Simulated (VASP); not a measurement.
Set up this calculation in VASP 6.6.1, as the native input.

```
Task                   : relaxation of cell and atoms
Functional             : LDA
Potentials or basis    : VASP PAW LDA potentials, release 64 (Cd, Hg, Se)
Cutoff                 : 500 eV
k mesh                 : 4 × 4 × 3
Occupations            : gaussian, width 0.01 eV
Spin                   : no spin polarisation
Dipole correction      : no
Further INCAR settings : ALGO = Normal; EDIFF = 1e-07; IBRION = 2; EDIFFG = -0.02; NSW = 80; ISIF = 3
```

The structure of CdHgSe2 lies in POSCAR:

```
CdHgSe2
1.0
    4.3642250000      0.0000000000      0.0000000000
    0.0000000000      4.3642250000      0.0000000000
    0.0000000000      0.0000000000      6.1592420000
Cd Hg Se
1 1 2
Direct
    0.5000000000      0.5000000000      0.5000000000
    0.0000000000      0.0000000000      0.0000000000
    0.0000000000      0.5000000000      0.2530090000
    0.5000000000      0.0000000000      0.7469910000
```

The input as run:

INCAR

```
SYSTEM = CdHgSe2
PREC     = Accurate       ! precision mode
ENCUT    = 500            ! plane-wave cutoff, eV
EDIFF    = 1E-7           ! SCF threshold, eV
ISMEAR   = 0              ! smearing method
SIGMA    = 0.01           ! smearing width, eV
LREAL    = .False.        ! projectors in reciprocal space
LASPH    = .True.         ! aspherical terms in the spheres
NELM     = 120            ! most SCF steps
ALGO     = Normal         ! electronic algorithm
ISIF     = 3              ! what is computed and relaxed
LWAVE    = .False.        ! write WAVECAR
LCHARG   = .False.        ! write CHGCAR
IBRION   = 2              ! ionic algorithm
NSW      = 80             ! ionic steps
EDIFFG   = -0.02          ! ionic threshold
GGA_COMPAT= .False.      
NELMIN   = 4
```

KPOINTS

```
regular mesh
0
Gamma
  4 4 3
  0 0 0
```

Potentials or basis: VASP PAW LDA potentials, release 64 (Cd, Hg, Se).

Command:

```sh
$ cat potpaw_LDA.64/Cd/POTCAR potpaw_LDA.64/Hg/POTCAR potpaw_LDA.64/Se/POTCAR > POTCAR
$ mpirun -np 1 vasp_std > vasp.out
```

Results of the run:

* Relaxed volume: 27.81 Å³/atom
* Relaxed cell: a = 4.324 Å, b = 4.324 Å, c = 5.950 Å, α = 90.00°, β = 90.00°, γ = 90.00°
* Space group after relaxing (to 0.1 Å): P-4m2 (No. 115)
* Energy gained by relaxing: 14.0 meV/atom
* Ionic steps: 13
* Pressure after relaxing: -0.1 GPa
* Largest force after relaxing: 0.012 eV/Å
* Band gap on the k mesh: 0.03 eV

Caveat: spin-orbit coupling is left out, which moves the levels of the heavy elements.

Wall time 2.9 min on 1 thread of Intel(R) Xeon(R) Processor (Emerald Rapids), on a shared host, peak memory 0.21 GiB.
